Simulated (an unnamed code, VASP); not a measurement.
## TaMo2C3 in VASP and in the unnamed code

```
CELL_PARAMETERS angstrom
2.35905 1.36200 5.19071
-2.35905 1.36200 5.19071
0.00000 -2.72399 5.19071
ATOMIC_POSITIONS crystal
Ta 0.18371 0.18371 0.18371
Mo 0.44993 0.44993 0.44993
Mo 0.61252 0.61252 0.61252
C 0.42280 0.10758 0.42280
C 0.10758 0.42280 0.42280
C 0.42280 0.42280 0.10758
```

Alike in both runs: functional PBE; k mesh 12 × 12 × 12; occupations gaussian, width 0.1 eV; no spin polarisation.

The unnamed code relaxed the structure, and its values are those at the end. VASP's run is a single point on that final structure, the one shown.

|  | VASP | unnamed code |
| --- | --- | --- |
| version | VASP 6.6.1 | unnamed code |
| potentials or method | VASP PAW PBE potentials, release 64 (Ta_pv, Mo_sv, C) | scalar-relativistic, plane waves, PAW |
| plane-wave cutoff (eV) | 520 | 420 |
| valence electrons in the cell | 51 | 53 |

```tsv
	VASP	unnamed code	unnamed code less VASP
gap on the k mesh at the Fermi level (eV)	none	none	-
pressure (GPa)	0.3	0.0	-0.26
rms of the force components (eV/Å)	0.050	0.002	-0.0484
```

A gap of «none» marks a metal or a gap that the smearing closes. With one functional, cell and mesh, what is left measures potentials, basis and numerics. VASP's potentials hold 51 valence electrons a cell and the unnamed code's 53, so a difference there can come from the potentials and not from the codes.

Spin-orbit coupling is off throughout.

Time and hardware:

- unnamed code: 292 s of wall time on 1 thread of an Intel Xeon Platinum 8259CL (Skylake/Cascade Lake), started by `dft run input.yaml --threads 1 --pin off --max-ram 2560MiB --backend cpu --events-out ev --progress --plain --runs-dir out`.

Each time is that of a single run on a host shared with other jobs, which can slow it. The unnamed code's time covers its whole relaxation, of 5 steps. The unnamed code was a development build. These times show the scale of the cost.
